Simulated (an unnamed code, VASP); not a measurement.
**Two plane-wave programs on Li3Si**

```
Li Si
1.0
     5.16422    0.00000    0.00000
    -2.58211    4.47235    0.00000
     0.00000    0.00000    4.66535
Li Si
6 2
Direct
  0.31150 0.31150 0.25000
  0.00000 0.31150 0.75000
  0.68850 0.00000 0.25000
  0.68850 0.68850 0.75000
  0.00000 0.68850 0.25000
  0.31150 0.00000 0.75000
  0.00000 0.00000 0.00000
  0.00000 0.00000 0.50000
```

Alike in both runs: task relaxation of cell and atoms; functional PBE; k mesh 6 × 6 × 4; occupations gaussian, width 0.1 eV; no spin polarisation.

```csv
,VASP,unnamed code
version,VASP 6.6.1,unnamed code
potentials or method,"VASP PAW PBE potentials, release 64 (Li_sv, Si)","scalar-relativistic, plane waves, PAW"
plane-wave cutoff (eV),600,420
valence electrons in the cell,26,26
```

|  | VASP | unnamed code | unnamed code less VASP |
| --- | --- | --- | --- |
| gap on the k mesh at the Fermi level, each at its own relaxed structure (eV) | none | none | - |
| relaxed volume (Å³/atom) | 14.87 | 14.78 | -0.091 |
| relaxed length of the cell vector where the two differ most in proportion (Å) | 5.103 | 5.089 | -0.0139 |

A gap of «none» marks a metal or a gap that the smearing closes.

Noted on VASP's run: the cutoff is under 1.25 times that of the potentials, so the pressure is a little rough.

How long it took:

- unnamed code: 24 s of wall time on 1 thread of an AMD EPYC 7B13 (Zen 3), started by `dft run input.yaml --threads 1 --pin off --max-ram 2560MiB --backend cpu --events-out ev --progress --plain --runs-dir out`.

Each run was timed once on a shared host, so it is rough. The unnamed code's time covers its whole relaxation, of 11 steps. The unnamed code was a development build.
